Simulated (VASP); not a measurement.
# Ba (Pm-3m) in VASP: notebook, part 3 of 3

VASP 6.6.1. Earlier steps stand in the parts before.

### Step 6. Electric field gradients, PBE (63.18 Å³/atom)

This run uses another cell than the first one, of 63.18 Å³/atom.

Contents of INCAR:

```
PREC     = Accurate       # precision mode
ENCUT    = 520            # plane-wave cutoff, eV
EDIFF    = 1E-8           # SCF threshold, eV
ISMEAR   = -1             # smearing method
SIGMA    = 0.05           # smearing width, eV
LREAL    = False          # projectors in reciprocal space
LASPH    = True           # aspherical terms in the spheres
NELM     = 60             # most SCF steps
ALGO     = Normal         # electronic algorithm
ISIF     = 2              # what is computed and relaxed
LWAVE    = False          # write WAVECAR
LCHARG   = False          # write CHGCAR
GGA      = PE             # functional
LEFG     = True         
NBANDS   = 11             # bands
```

Contents of KPOINTS:

```
Automatic mesh
0
Gamma
  13 13 13
```

Contents of POSCAR:

```
Ba
1.0
    3.9828154628      0.0000000000      0.0000000000
    0.0000000000      3.9828154628      0.0000000000
    0.0000000000      0.0000000000      3.9828154628
Ba
1
Direct
    0.0000000000      0.0000000000      0.0000000000
```

Potentials or basis: VASP PAW PBE potentials, release 64 (Ba_sv).

Started as:

```sh
> cat potpaw_PBE.64/Ba_sv/POTCAR > POTCAR
> mpirun -np 1 vasp_std > vasp.out
```

OUTCAR:

```text
PREC = Accurate
   ENCUT = 520
   EDIFF = 1E-8
   ISMEAR = -1
   LREAL = False
   LASPH = True
   NELM = 60
   ISIF = 2
   GGA = PE

 ion  position               nearest neighbor table
   1  0.000  0.000  0.000-

  LATTYP: Found a simple cubic cell.
 ALAT       =     3.9828154628

  Lattice vectors:

 A1 = (   3.9828154628,   0.0000000000,   0.0000000000)
 A2 = (   0.0000000000,   3.9828154628,   0.0000000000)
 A3 = (   0.0000000000,   0.0000000000,   3.9828154628)

Analysis of symmetry for initial positions (statically):
=====================================================================
 Subroutine PRICEL returns:
 Original cell was already a primitive cell.

 Routine SETGRP: Setting up the symmetry group for a
 simple cubic supercell.

[... 518 lines left out ...]
  in kB       -0.7514670     -0.7514670     -0.7514670     -0.0000000      0.0000000      0.0000000
  external PRESSURE =      -0.7514670 kB  Pullay stress =       0.0000000 kB

 VOLUME and BASIS-vectors are now :
 -----------------------------------------------------------------------------
  energy-cutoff  :      520.00
  volume of cell :       63.18
      direct lattice vectors                 reciprocal lattice vectors
     3.982815463  0.000000000  0.000000000     0.251078668  0.000000000  0.000000000
     0.000000000  3.982815463  0.000000000     0.000000000  0.251078668  0.000000000
     0.000000000  0.000000000  3.982815463     0.000000000  0.000000000  0.251078668

 POSITION                                       TOTAL-FORCE (eV/Angst)
 -----------------------------------------------------------------------------------
      0.00000      0.00000      0.00000         0.000000      0.000000      0.000000
 -----------------------------------------------------------------------------------
    total drift:                                0.000000      0.000000     -0.000000

  FREE ENERGIE OF THE ION-ELECTRON SYSTEM (eV)
  ---------------------------------------------------
  free  energy   TOTEN  =        -1.6017283901 eV

  energy  without entropy=       -1.5969420794  energy(sigma->0) =       -1.59933523

 Electric field gradients (V/A^2)
---------------------------------------------------------------------
 ion       V_xx      V_yy      V_zz      V_xy      V_xz      V_yz
---------------------------------------------------------------------
   1      -0.000    -0.000     0.000    -0.000    -0.000     0.000
---------------------------------------------------------------------

 Electric field gradients after diagonalization (V/A^2)
 (convention: |V_zz| > |V_xx| > |V_yy|)
----------------------------------------------------------------------
 ion       V_xx      V_yy      V_zz     asymmetry (V_yy - V_xx)/ V_zz
----------------------------------------------------------------------
   1      -0.000    -0.000     0.000       0.304
----------------------------------------------------------------------

           NMR quadrupolar parameters

 Cq : quadrupolar parameter    Cq=e*Q*V_zz/h
 eta: asymmetry parameters     (V_yy - V_xx)/ V_zz
 Q  : nuclear electric quadrupole moment in mb (millibarn)
----------------------------------------------------------------------
 ion       Cq(MHz)       eta       Q (mb)
----------------------------------------------------------------------
   1       0.000       0.304       1.000
----------------------------------------------------------------------
```

OSZICAR:

```text
N       E                     dE             d eps       ncg     rms          rms(c)
DAV:   1     0.575922688958E+02    0.57592E+02   -0.42279E+03  1848   0.746E+02
DAV:   2     0.131724721310E+01   -0.56275E+02   -0.54876E+02  2249   0.140E+02
DAV:   3    -0.150146783879E+01   -0.28187E+01   -0.27945E+01  2328   0.323E+01
DAV:   4    -0.159747912087E+01   -0.96011E-01   -0.95807E-01  2446   0.537E+00
DAV:   5    -0.159992623554E+01   -0.24471E-02   -0.24470E-02  2505   0.710E-01    0.184E+00
DAV:   6    -0.160016993692E+01   -0.24370E-03   -0.64814E-03  2335   0.675E-01    0.108E+00
DAV:   7    -0.160139281065E+01   -0.12229E-02   -0.13875E-02  2248   0.108E+00    0.708E-02
DAV:   8    -0.160172896608E+01   -0.33616E-03   -0.57185E-04  2373   0.178E-01    0.311E-02
DAV:   9    -0.160172956404E+01   -0.59796E-06   -0.13065E-05  2215   0.273E-02    0.291E-03
DAV:  10    -0.160172889773E+01    0.66631E-06   -0.84466E-07  2828   0.683E-03    0.147E-03
DAV:  11    -0.160172819807E+01    0.69966E-06   -0.14998E-07  2417   0.323E-03    0.488E-04
DAV:  12    -0.160172838586E+01   -0.18778E-06   -0.91314E-09  1759   0.708E-04    0.834E-05
DAV:  13    -0.160172839012E+01   -0.42621E-08   -0.14832E-09  1203   0.210E-04
   1 F= -.16017284E+01 E0= -.15993352E+01  d E =-.478631E-02
```

stdout:

```text
POSCAR found type information on POSCAR Ba
 POSCAR found :  1 types and       1 ions
 scaLAPACK will be used
 LDA part: xc-table for (Slater+PW92), standard interpolation
 POSCAR, INCAR and KPOINTS ok, starting setup
 FFT: planning ... GRIDC
 FFT: planning ... GRID_SOFT
 FFT: planning ... GRID
 WAVECAR not read
 entering main loop
ion   1
```

Run time: 45 s. Hardware: 1 thread of Intel Xeon Platinum 8259CL at 2.50GHz (Skylake/Cascade Lake), shared host; peak memory 0.2 GiB.

What came out:

- Free energy: -1.6017 eV
- Pressure: -0.1 GPa
- Largest electric field gradient by atom: zero within the noise of the run

Levels at points of the mesh, in eV from the Fermi level:
```
           k point  band 1  band 2  band 3  band 4  band 5  band 6  band 7  band 8  band 9  band 10
(0.00, 0.00, 0.00)  -29.19  -14.05  -14.05  -14.05   -2.57    0.06    0.06    4.74    4.74     4.74
```

Caveat: spin-orbit coupling is left out, which moves the levels of the heavy elements.

### Step 7. Electric field gradients, PBE (64.72 Å³/atom)

This run uses another cell than the first one, of 64.72 Å³/atom.

Contents of INCAR:

```
PREC = Accurate
ENCUT = 520
EDIFF = 1E-8
ISMEAR = -1
SIGMA = 0.05
LREAL = False
LASPH = True
NELM = 100
ALGO = Normal
ISIF = 2
LWAVE = False
LCHARG = False
GGA = PE
LEFG = True
NBANDS = 11
```

KPOINTS is that of step 6.

Contents of POSCAR:

```
Ba
1.0
    4.0149363295      0.0000000000      0.0000000000
    0.0000000000      4.0149363295      0.0000000000
    0.0000000000      0.0000000000      4.0149363295
Ba
1
Direct
    0.0000000000      0.0000000000      0.0000000000
```

Potentials or basis: VASP PAW PBE potentials, release 64 (Ba_sv).

Started as:

```sh
> cat potpaw_PBE.64/Ba_sv/POTCAR > POTCAR
> mpirun -np 1 vasp_std > vasp.out
```

OUTCAR:

```text
PREC = Accurate
   ENCUT = 520
   EDIFF = 1E-8
   ISMEAR = -1
   LREAL = False
   LASPH = True
   NELM = 100
   ISIF = 2
   GGA = PE

 ion  position               nearest neighbor table
   1  0.000  0.000  0.000-

  LATTYP: Found a simple cubic cell.
 ALAT       =     4.0149363295

  Lattice vectors:

 A1 = (   4.0149363295,   0.0000000000,   0.0000000000)
 A2 = (   0.0000000000,   4.0149363295,   0.0000000000)
 A3 = (   0.0000000000,   0.0000000000,   4.0149363295)

Analysis of symmetry for initial positions (statically):
=====================================================================
 Subroutine PRICEL returns:
 Original cell was already a primitive cell.

 Routine SETGRP: Setting up the symmetry group for a
 simple cubic supercell.

 Subroutine GETGRP returns: Found 48 space group operations
 (whereof 48 operations were pure point group operations)
 out of a pool of 48 trial point group operations.

The static configuration has the point symmetry O_h .

Analysis of symmetry for dynamics (positions and initial velocities):
=====================================================================
 Subroutine PRICEL returns:
 Original cell was already a primitive cell.

 Routine SETGRP: Setting up the symmetry group for a
 simple cubic supercell.

 Subroutine GETGRP returns: Found 48 space group operations
 (whereof 48 operations were pure point group operations)
 out of a pool of 48 trial point group operations.

The dynamic configuration has the point symmetry O_h .

[... 150 lines left out ...]
 fundamental gap:      0.0632300123
 Fermi energy:         1.4886522849

 k-point     1 :       0.0000    0.0000    0.0000
  band No.  band energies     occupation
      1     -27.7333      2.00000
      2     -12.6089      2.00000
      3     -12.6089      2.00000
      4     -12.6089      2.00000
      5      -1.0777      2.00000
      6       1.5590      0.39366
      7       1.5590      0.39366
      8       6.1149      0.00000
      9       6.1149      0.00000
     10       6.1149      0.00000
     11       8.8070      0.00000
[... 309 lines left out ...]
 k-point    24 :       0.3846    0.3077    0.0000
  band No.  band energies     occupation
      1     -27.6588      2.00000
      2     -13.0951      2.00000
      3     -12.9670      2.00000
      4     -12.5225      2.00000
      5       0.9503      1.99996
      6       1.7605      0.00867
      7       3.5575      0.00000
      8       4.1095      0.00000
      9       4.4717      0.00000
     10       4.8913      0.00000
     11       7.5249      0.00000

 [... further k-points ...]
[... 5 lines left out ...]
  --------------------------------------------------------------------------------------
  -------------------------------------------------------------------------------------
  Total       -0.0985915     -0.0985915     -0.0985915     -0.0000000     -0.0000000      0.0000000
  in kB       -2.4406975     -2.4406975     -2.4406975     -0.0000000     -0.0000000      0.0000000
  external PRESSURE =      -2.4406975 kB  Pullay stress =       0.0000000 kB

 VOLUME and BASIS-vectors are now :
 -----------------------------------------------------------------------------
  energy-cutoff  :      520.00
  volume of cell :       64.72
      direct lattice vectors                 reciprocal lattice vectors
     4.014936330  0.000000000  0.000000000     0.249069952  0.000000000  0.000000000
     0.000000000  4.014936330  0.000000000     0.000000000  0.249069952  0.000000000
     0.000000000  0.000000000  4.014936330     0.000000000  0.000000000  0.249069952

 POSITION                                       TOTAL-FORCE (eV/Angst)
 -----------------------------------------------------------------------------------
      0.00000      0.00000      0.00000         0.000000      0.000000      0.000000
 -----------------------------------------------------------------------------------
    total drift:                               -0.000000      0.000000     -0.000000

  FREE ENERGIE OF THE ION-ELECTRON SYSTEM (eV)
  ---------------------------------------------------
  free  energy   TOTEN  =        -1.6002018138 eV

  energy  without entropy=       -1.5952551141  energy(sigma->0) =       -1.59772846

 Electric field gradients (V/A^2)
---------------------------------------------------------------------
 ion       V_xx      V_yy      V_zz      V_xy      V_xz      V_yz
---------------------------------------------------------------------
   1       0.000    -0.000    -0.000     0.000     0.000    -0.000
---------------------------------------------------------------------

 Electric field gradients after diagonalization (V/A^2)
 (convention: |V_zz| > |V_xx| > |V_yy|)
----------------------------------------------------------------------
 ion       V_xx      V_yy      V_zz     asymmetry (V_yy - V_xx)/ V_zz
----------------------------------------------------------------------
   1      -0.000     0.000    -0.000      -0.275
----------------------------------------------------------------------

           NMR quadrupolar parameters

 Cq : quadrupolar parameter    Cq=e*Q*V_zz/h
 eta: asymmetry parameters     (V_yy - V_xx)/ V_zz
 Q  : nuclear electric quadrupole moment in mb (millibarn)
----------------------------------------------------------------------
 ion       Cq(MHz)       eta       Q (mb)
----------------------------------------------------------------------
   1      -0.000      -0.275       1.000
----------------------------------------------------------------------
```

Wall time 40 s (1 thread of Intel Xeon Platinum 8259CL at 2.50GHz (Skylake/Cascade Lake), shared host); peak memory 0.2 GiB.

What came out:

* Free energy: -1.6002 eV
* Pressure: -0.2 GPa
* Largest electric field gradient by atom: zero within the noise of the run

Caveat: spin-orbit coupling is left out, which moves the levels of the heavy elements.

### Step 8. The runs side by side

```tsv
cell	pressure (GPa)
a = 3.883 Å, 1 atom	0.6
a = 3.917 Å, 1 atom	0.3
a = 3.950 Å, 1 atom	0.1
a = 3.983 Å, 1 atom	-0.1
a = 4.015 Å, 1 atom	-0.2
```

Alike in all rows: task electric field gradients; level PBE; potentials or basis VASP PAW PBE potentials, release 64 (Ba_sv); no spin polarisation; k mesh 13 × 13 × 13; cutoff (eV) 520; smearing fermi-dirac 0.05 eV.

Caveats: spin-orbit coupling is left out, which moves the levels of the heavy elements.

Total energies depend on the potentials used, so only differences within one code and one set of settings carry meaning.
